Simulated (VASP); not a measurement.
## CdF2: relaxation of cell and atoms with LDA

Crystal: CdF2.

```
Cd F
1.0
     0.00000    2.70052    2.70052
     2.70052    0.00000    2.70052
     2.70052    2.70052    0.00000
Cd F
1 2
Direct
  0.00000 0.00000 0.00000
  0.25000 0.25000 0.25000
  0.75000 0.75000 0.75000
```

```
Program                : VASP 6.6.1
Task                   : relaxation of cell and atoms
Functional             : LDA
Potentials or basis    : VASP PAW LDA potentials, release 64 (Cd, F)
Cutoff                 : 600 eV
k mesh                 : 8 × 8 × 8
Occupations            : gaussian, width 0.02 eV
Spin                   : no spin polarisation
Dipole correction      : no
Further INCAR settings : ALGO = Normal; EDIFF = 1e-07; IBRION = 2; EDIFFG = -0.002; NSW = 100; ISIF = 3
```

The relaxed volume is 12.48 Å³/atom. The relaxed cell is a = 3.756 Å, b = 3.756 Å, c = 3.756 Å, α = 60.00°, β = 60.00°, γ = 60.00°, the space group after relaxing (to 0.1 Å) is Fm-3m (No. 225) and the energy gained by relaxing is 12.0 meV/atom. The ionic steps are 3. The pressure after relaxing is 0.0 GPa and the band gap on the k mesh is 2.95 eV (least direct gap 3.37 eV).

Step by step:
```tsv
step	energy change (eV)	largest force (eV/Å)	pressure (GPa)	volume (Å³)
1	0.0000	0.0000	-5.66	39.39
2	-0.0312	0.0000	2.35	36.80
3	-0.0359	0.0000	0.01	37.45
```

Final structure:
```xyz
3
Lattice="0.0000 2.6556 2.6556 2.6556 0.0000 2.6556 2.6556 2.6556 0.0000" Properties=species:S:1:pos:R:3 pbc="T T T"
Cd    0.0000    0.0000    0.0000
F     1.3278    1.3278    1.3278
F     3.9833    3.9833    3.9833
```

Levels at points of the mesh, in eV from the valence-band top:
| k point | band 9 | band 10 | band 11 | band 12 | band 13 | band 14 | band 15 | band 16 | band 17 |
| --- | --- | --- | --- | --- | --- | --- | --- | --- | --- |
| (0.00, 0.00, 0.00) | -1.13 | -1.13 | -0.42 | -0.42 | -0.42 | 2.95 | 12.50 | 12.50 | 12.50 |
| (0.50, 0.00, 0.00) | -2.56 | -2.07 | -2.07 | -0.35 | -0.35 | 7.27 | 8.93 | 14.51 | 14.51 |
| (0.50, 0.50, 0.00) | -3.29 | -3.16 | -0.61 | -0.10 | -0.10 | 8.10 | 9.58 | 11.53 | 14.32 |

Wall time 30 s on 1 thread of Intel Xeon 8481C, on a shared host, peak memory 0.18 GiB.

A k mesh can miss the band edges.
